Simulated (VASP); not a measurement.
Write the native input for VASP 6.6.1 that does the following.

```
Task                   : single point
Functional             : PBE
Potentials or basis    : VASP PAW PBE potentials, release 64 (Fe)
Cutoff                 : 600 eV
k mesh                 : 13 × 13 × 13
Occupations            : gaussian, width 0.05 eV
Spin                   : collinear spin, ferromagnetic start
Starting moments       : [3.51] μB
Fixed moment           : 3.51 μB
Dipole correction      : no
Further INCAR settings : ALGO = Normal; EDIFF = 1e-06; NBANDS = 14
```

The structure of Fe lies in POSCAR:

```
Fe
1.0
   -1.4333000000      1.4333000000      1.4333000000
    1.4333000000     -1.4333000000      1.4333000000
    1.4333000000      1.4333000000     -1.4333000000
Fe
1
Direct
    0.0000000000      0.0000000000      0.0000000000
```

The input as run:

INCAR

```
ALGO = Normal
EDIFF = 1E-6
ENCUT = 600
GGA = PE
GGA_COMPAT = F
ISIF = 2
ISMEAR = 0
ISPIN = 2
LASPH = T
LCHARG = T
LELF = T
LMAXMIX = 4
LORBIT = 11
LREAL = F
LVHAR = T
LWAVE = F
MAGMOM = 3.51
NBANDS = 14
NELM = 200
NUPDOWN = 3.51
PREC = Accurate
SIGMA = 0.05
```

KPOINTS

```
k-points
0
Gamma
  13 13 13
```

Potentials or basis: VASP PAW PBE potentials, release 64 (Fe).

Command:

```bash
$ cat potpaw_PBE.64/Fe/POTCAR > POTCAR
$ mpirun -np 1 vasp_std > vasp.out
```

Results of the run:

The pressure is 32.2 GPa and the net moment is 3.51 μB per cell. The site moments are Fe +3.39 μB and the valence electrons inside the program's atomic spheres are Fe 7.18.

Caveat: the cell stands under pressure; the total moment is fixed, so each spin has its own Fermi level and the state may be an excited one.

Wall time 22 s on 1 thread of Intel(R) Xeon(R) Processor (Emerald Rapids), on a shared host, peak memory 0.15 GiB.
